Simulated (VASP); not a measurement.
Wanted: the native input for a VASP 6.6.1 run.

```
Task                   : single point
Functional             : PBE
Potentials or basis    : VASP PAW PBE potentials, release 64 (Yb, Ti_sv)
Cutoff                 : 520 eV
k mesh                 : 4 × 4 × 6
Occupations            : gaussian, width 0.1 eV
Spin                   : no spin polarisation
Dipole correction      : no
Further INCAR settings : ALGO = Normal; EDIFF = 1e-07; NBANDS = 38
```

The structure of YbTi3 lies in POSCAR:

```
YbTi3
1.0
    4.7519593800      0.0000000000      0.0000000000
    0.0000000000      4.7519593800      0.0000000000
    0.0000000000      0.0000000000      3.1585935500
Yb Ti
1 3
Direct
    0.0000000000      0.0000000000      0.5000000000
    0.5000000000      0.0000000000      0.5000000000
    0.0000000000      0.5000000000      0.5000000000
    0.5000000000      0.5000000000      0.5000000000
```

The cell was generated, and may not be a known phase.

These files were run (other wordings do the same):

INCAR

```
PREC = Accurate ; ENCUT = 520
EDIFF = 1E-7 ; ISMEAR = 0
SIGMA = 0.1 ; LREAL = F
LASPH = T ; NELM = 60
ALGO = Normal ; ISIF = 2
LWAVE = F ; LCHARG = T
GGA = PE ; LELF = T
LVHAR = T ; NBANDS = 38
```

KPOINTS

```
regular mesh
0
Gamma
  4 4 6
```

Potentials or basis: VASP PAW PBE potentials, release 64 (Yb, Ti_sv).

Command:

```bash
$ cat potpaw_PBE.64/Yb/POTCAR potpaw_PBE.64/Ti_sv/POTCAR > POTCAR
$ mpirun -np 1 vasp_std > vasp.out
```

Results of the run:

```yaml
Pressure: 19.1 GPa
Band_gap_on_the_k_mesh: zero (bands 30 and 31 overlap by 1.07 eV)
```

Caveat: the stress differs along the axes, from -10 to 34 GPa; spin-orbit coupling is left out, which moves the levels of the heavy elements.

Wall time 3.4 min on 1 thread of Intel(R) Xeon(R) Platinum 8259CL CPU @ 2.50GHz (Skylake/Cascade Lake) (shared host), peak memory 0.22 GiB.
